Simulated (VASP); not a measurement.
# SrO (Fm-3m) in VASP: single point with PBE0

Aim: the single point of SrO with PBE0.

All numbers are computed with VASP 6.6.1; they aren't measurements. Logs are shortened: lines on timing, memory, paths and dates and some standing lists are left out, and cuts for length are marked.

## (1) The cell of the first run

It takes space group Fm-3m (No. 225, cubic). Conventional cell: a = 5.073 Å, b = 5.073 Å, c = 5.073 Å, α = 90.00°, β = 90.00°, γ = 90.00°. Sr (site symmetry m-3m) has 6 O at 2.54 Å within 3.3 Å. Within 3.3 Å of O (site symmetry m-3m) lie 6 Sr at 2.54 Å.

## (2) Single point, PBE0

The input, POSCAR:

```
SrO
1.0
    0.0000000000      2.5362627370      2.5362627370
    2.5362627370      0.0000000000      2.5362627370
    2.5362627370      2.5362627370      0.0000000000
Sr O
1 1
Direct
    0.0000000000      0.0000000000      0.0000000000
    0.5000000000      0.5000000000      0.5000000000
```

The input, INCAR.step1:

```
PREC     = Accurate       # precision mode
ENCUT    = 520            # plane-wave cutoff, eV
EDIFF    = 1E-5           # SCF threshold, eV
ISMEAR   = 0              # smearing method
SIGMA    = 0.01           # smearing width, eV
LREAL    = F              # projectors in reciprocal space
LASPH    = T              # aspherical terms in the spheres
NELM     = 120            # most SCF steps
ALGO     = Normal         # electronic algorithm
ISIF     = 2              # what is computed and relaxed
LWAVE    = T              # write WAVECAR
LCHARG   = F              # write CHGCAR
GGA      = PE             # functional
NBANDS   = 15             # bands
GGA_COMPAT= F
```

The input, INCAR.step2:

```
PREC     = Accurate       # precision mode
ENCUT    = 520            # plane-wave cutoff, eV
EDIFF    = 1E-6           # SCF threshold, eV
ISMEAR   = 0              # smearing method
SIGMA    = 0.01           # smearing width, eV
LREAL    = F              # projectors in reciprocal space
LASPH    = T              # aspherical terms in the spheres
NELM     = 120            # most SCF steps
ALGO     = Normal         # electronic algorithm
ISIF     = 2              # what is computed and relaxed
LWAVE    = F              # write WAVECAR
LCHARG   = F              # write CHGCAR
GGA      = PE             # functional
LHFCALC  = T              # exact exchange
AEXX     = 0.25           # exact-exchange fraction
PRECFOCK = Normal       
ISTART   = 1            
NBANDS   = 15             # bands
GGA_COMPAT= F
```

The input, KPOINTS:

```
regular mesh
0
Gamma
  2 2 2
```

Potentials or basis: VASP PAW PBE potentials, release 64 (Sr_sv, O).

The run is started by

```
cat potpaw_PBE.64/Sr_sv/POTCAR potpaw_PBE.64/O/POTCAR > POTCAR
cp INCAR.step1 INCAR
mpirun -np 1 vasp_std > vasp.out
cp INCAR.step2 INCAR
mpirun -np 1 vasp_std > vasp.out
```

OUTCAR:

```text
PREC = Accurate
   ENCUT = 520
   EDIFF = 1E-6
   ISMEAR = 0
   LREAL = F
   LASPH = T
   NELM = 120
   ISIF = 2
   GGA = PE
   LHFCALC = T
   AEXX = 0.25
   PRECFOCK = Normal
   ISTART = 1

 ion  position               nearest neighbor table
   1  0.000  0.000  0.000-   2 2.54   2 2.54   2 2.54   2 2.54   2 2.54   2 2.54
   2  0.500  0.500  0.500-   1 2.54   1 2.54   1 2.54   1 2.54   1 2.54   1 2.54

  LATTYP: Found a face centered cubic cell.
 ALAT       =     5.0725254740

  Lattice vectors:

 A1 = (   0.0000000000,   2.5362627370,   2.5362627370)
 A2 = (   2.5362627370,   0.0000000000,   2.5362627370)
 A3 = (   2.5362627370,   2.5362627370,   0.0000000000)

Analysis of symmetry for initial positions (statically):
=====================================================================
 Subroutine PRICEL returns:
 Original cell was already a primitive cell.

 Routine SETGRP: Setting up the symmetry group for a
 face centered cubic supercell.

 Subroutine GETGRP returns: Found 48 space group operations
 (whereof 48 operations were pure point group operations)
 out of a pool of 48 trial point group operations.

The static configuration has the point symmetry O_h .

Analysis of symmetry for dynamics (positions and initial velocities):
=====================================================================
 Subroutine PRICEL returns:
 Original cell was already a primitive cell.

 Routine SETGRP: Setting up the symmetry group for a
 face centered cubic supercell.

 Subroutine GETGRP returns: Found 48 space group operations
 (whereof 48 operations were pure point group operations)
 out of a pool of 48 trial point group operations.

The dynamic configuration has the point symmetry O_h .

 Subroutine INISYM returns: Found 48 space group operations
 (whereof 48 operations are pure point group operations),
 and found     1 'primitive' translations

----------------------------------------------------------------------------------------

                                     Primitive cell

  volume of cell :      32.6297

  direct lattice vectors                    reciprocal lattice vectors
     0.000000000  2.536262737  2.536262737    -0.197140459  0.197140459  0.197140459
     2.536262737  0.000000000  2.536262737     0.197140459 -0.197140459  0.197140459
     2.536262737  2.536262737  0.000000000     0.197140459  0.197140459 -0.197140459

  length of vectors
     3.586817160  3.586817160  3.586817160     0.341457291  0.341457291  0.341457291

  position of ions in fractional coordinates (direct lattice)
     0.000000000  0.000000000  0.000000000
     0.500000000  0.500000000  0.500000000

  ion indices of the primitive-cell ions
   primitive index   ion index
                 1           1
                 2           2

----------------------------------------------------------------------------------------

 KPOINTS: regular mesh

Automatic generation of k-mesh.
 Grid dimensions read from file:
 generate k-points for:    2    2    2

 Generating k-lattice:

  Cartesian coordinates                     Fractional coordinates (reciprocal lattice)
    -0.098570229  0.098570229  0.098570229     0.500000000  0.000000000  0.000000000
     0.098570229 -0.098570229  0.098570229     0.000000000  0.500000000  0.000000000
     0.098570229  0.098570229 -0.098570229     0.000000000  0.000000000  0.500000000

  Length of vectors
     0.170728646  0.170728646  0.170728646

  Shift w.r.t. Gamma in fractional coordinates (k-lattice)
     0.000000000  0.000000000  0.000000000

 Subroutine IBZKPT returns following result:
 ===========================================

 Found      3 irreducible k-points:

 Following reciprocal coordinates:
            Coordinates               Weight
  0.000000  0.000000  0.000000      1.000000
  0.500000  0.000000  0.000000      4.000000
  0.500000  0.500000  0.000000      3.000000
   k-points           NKPTS =      3   k-points in BZ     NKDIM =      8   number of bands    NBANDS=     15
   number of dos      NEDOS =    301   number of ions     NIONS =      2
   total plane-waves  NPLWV =  21952
   dimension x,y,z NGX =    28 NGY =   28 NGZ =   28
   dimension x,y,z NGXF=    56 NGYF=   56 NGZF=   56
   ions per type =               1   1
   NGX,Y,Z   is equivalent  to a cutoff of  12.98, 12.98, 12.98 a.u.
   NGXF,Y,Z  is equivalent  to a cutoff of  25.96, 25.96, 25.96 a.u.
 SYSTEM =  unknown system
   PREC   = accura    normal or accurate (medium, high low for compatibility)
   ISTART =      1    job   : 0-new  1-cont  2-samecut
   ICHARG =      0    charge: 1-file 2-atom 10-const
   ISPIN  =      1    spin polarized calculation?
   LNONCOLLINEAR =      F non collinear calculations
   LSORBIT =      F    spin-orbit coupling
   LASPH  =      T    aspherical Exc in radial PAW
   ENCUT  =  520.0 eV  38.22 Ry    6.18 a.u.   6.67  6.67  6.67*2*pi/ulx,y,z
   NELM   =    120;   NELMIN=  2; NELMDL=  0     # of ELM steps
   EDIFF  = 0.1E-05   stopping-criterion for ELM
   LREAL  =      F    real-space projection
   EDIFFG = 0.1E-04   stopping-criterion for IOM
   NSW    =      0    number of steps for IOM
   IBRION =     -1    ionic relax: 0-MD 1-quasi-New 2-CG
   NFREE  =      0    steps in history (QN), initial steepest desc. (CG)
   ISIF   =      2    stress and relaxation
   ISYM   =      3    0-nonsym 1-usesym 2-fastsym
   POTIM  = 0.5000    time-step for ionic-motion
   TEBEG  =    0.0;   TEEND  =   0.0 temperature during run
   PSTRESS=    0.0 pullay stress
   NELECT =      16.0000    total number of electrons
   NUPDOWN=      -1.0000    fix difference up-down
   EMIN   =  10.00;   EMAX   =-10.00  energy-range for DOS
   EFERMI =   0.00;   METHOD = LEGACY
   ISMEAR =     0;   SIGMA  =   0.01  broadening in eV -4-tet -1-fermi 0-gaus
   EFERMI_NEDOS =   21; number of points for ismear=-14 and -15
   IALGO  =     38    algorithm
   IMIX   =      1    mixing-type and parameters
     AMIX     =   0.40;   BMIX     =  1.00
     AMIX_MAG =   1.60;   BMIX_MAG =  1.00
  volume/ion in A,a.u.               =      16.31       110.10
  Fermi-wavevector in a.u.,A,eV,Ry     =   1.290953  2.439548 22.674937  1.666561
  Thomas-Fermi vector in A             =   2.422753
   LORBIT       =      0    0 simple, 1 ext, 2 COOP (PROOUT), +10 PAW based schemes
   GGA     = PE    functional components
   LHFCALC =     T    Hartree Fock is set to
   PRECFOCK=normal    Normal, Fast or Accurate (Low or Medium for compatibility)
   ENCUT4O =  -1.0   cutoff for four orbital integrals eV
   NKREDX  =     1    reduce k-point grid by
   NKREDY  =     1    reduce k-point grid by
   NKREDZ  =     1    reduce k-point grid by
   AEXX    =    0.2500 exact exchange contribution
   HFSCREEN=    0.0000 screening length (either q_TF or 0.3 A-1)
   HFSCREENC=   0.0000 screening length for correlation (either q_TF or 0.3 A-1)
   ENCUTFOCK=  -1.0 apply spherical cutoff to Coloumb kernel
   IVDW    =     0    specifies the selected vdW correction
   LEPSILON=     F    determine dielectric tensor
   LRPA    =     F    only Hartree local field effects (RPA)
 non-spin polarized calculation
 Gauss-broadening in eV      SIGMA  =   0.01
  energy-cutoff  :      520.00
  volume of cell :       32.63
 maximum number of plane-waves:       893
 NGX is ok and might be reduce to    28

 number of electron      15.9999995 magnetization

 Free energy of the ion-electron system (eV)
  ---------------------------------------------------
  ext. energy  EPLUGINS =         0.00000000
  ---------------------------------------------------
  free energy    TOTEN  =       -14.79896415 eV

  energy without entropy =      -14.79896415  energy(sigma->0) =      -14.79896415

 E-fermi :   0.5749     XC(G=0):  -8.0147

 val. band max:        0.4479782858   @ k =   0.0000   0.0000   0.0000
 cond. band min:       5.9306956721   @ k =   0.5000   0.5000   0.0000
 fundamental gap:      5.4827173863
 Fermi energy:         0.5749325895

 k-point     1 :       0.0000    0.0000    0.0000
  band No.  band energies     occupation
      1     -33.8794      2.00000
      2     -16.0715      2.00000
      3     -14.1944      2.00000
      4     -14.1944      2.00000
      5     -14.1944      2.00000
      6       0.4480      2.00000
      7       0.4480      2.00000
      8       0.4480      2.00000
      9       7.0573      0.00000
     10       9.1621      0.00000
     11       9.1621      0.00000
     12       9.1621      0.00000
     13      11.5230      0.00000
     14      11.5230      0.00000
     15      15.6734      0.00000

 k-point     2 :       0.5000    0.0000    0.0000
  band No.  band energies     occupation
      1     -33.7023      2.00000
      2     -17.5832      2.00000
      3     -14.2765      2.00000
      4     -14.2765      2.00000
      5     -13.0586      2.00000
      6      -1.8976      2.00000
      7      -0.8390      2.00000
      8      -0.8390      2.00000
      9       9.6798      0.00000
     10      11.5550      0.00000
     11      12.1588      0.00000
     12      12.1588      0.00000
     13      15.6062      0.00000
     14      15.6062      0.00000
     15      18.7293      0.00000

 k-point     3 :       0.5000    0.5000    0.0000
  band No.  band energies     occupation
      1     -33.6519      2.00000
      2     -16.0709      2.00000
      3     -15.3417      2.00000
      4     -14.6337      2.00000
      5     -14.6337      2.00000
      6       0.0633      2.00000
      7       0.3852      2.00000
      8       0.3852      2.00000
      9       5.9307      0.00000
     10      11.1337      0.00000
     11      13.5356      0.00000
     12      13.7723      0.00000
     13      14.5967      0.00000
     14      14.5967      0.00000
     15      17.3754      0.00000

------------------------ aborting loop because EDIFF is reached ----------------------------------------

  FORCE on cell =-STRESS in cart. coord.  units (eV):
  Direction    XX          YY          ZZ          XY          YZ          ZX
  --------------------------------------------------------------------------------------
  -------------------------------------------------------------------------------------
  Total        1.0435514      1.0435514      1.0435514      0.0000000      0.0000000      0.0000000
  in kB       51.2403031     51.2403031     51.2403031      0.0000000      0.0000000      0.0000000
  external PRESSURE =      51.2403031 kB  Pullay stress =       0.0000000 kB

 VOLUME and BASIS-vectors are now :
 -----------------------------------------------------------------------------
  energy-cutoff  :      520.00
  volume of cell :       32.63
      direct lattice vectors                 reciprocal lattice vectors
     0.000000000  2.536262737  2.536262737    -0.197140459  0.197140459  0.197140459
     2.536262737  0.000000000  2.536262737     0.197140459 -0.197140459  0.197140459
     2.536262737  2.536262737  0.000000000     0.197140459  0.197140459 -0.197140459

 POSITION                                       TOTAL-FORCE (eV/Angst)
 -----------------------------------------------------------------------------------
      0.00000      0.00000      0.00000         0.000000      0.000000     -0.000000
      2.53626      2.53626      2.53626        -0.000000     -0.000000      0.000000
 -----------------------------------------------------------------------------------
    total drift:                                0.000001     -0.000000     -0.000001

  FREE ENERGIE OF THE ION-ELECTRON SYSTEM (eV)
  ---------------------------------------------------
  free  energy   TOTEN  =       -14.7989641506 eV

  energy  without entropy=      -14.7989641506  energy(sigma->0) =      -14.79896415
```

Wall time 17 s (1 thread of Intel Xeon 8481C, shared host); peak memory 0.17 GiB.

Results:

```yaml
Free_energy: -14.7990 eV
Pressure: 5.1 GPa
Band_gap_on_the_k_mesh: 5.48 eV (least direct gap 5.55 eV)
```

Levels at points of the mesh, in eV from the valence-band top:
```
           k point  band 4  band 5  band 6  band 7  band 8  band 9  band 10  band 11  band 12  band 13
(0.00, 0.00, 0.00)  -14.64  -14.64    0.00    0.00    0.00    6.61     8.71     8.71     8.71    11.07
(0.50, 0.00, 0.00)  -14.72  -13.51   -2.35   -1.29   -1.29    9.23    11.11    11.71    11.71    15.16
(0.50, 0.50, 0.00)  -15.08  -15.08   -0.38   -0.06   -0.06    5.48    10.69    13.09    13.32    14.15
```

Caveat: the k points lie up to 1.07 Å⁻¹ apart; the PAW data sets were made with another functional, which shifts forces and pressure a little.
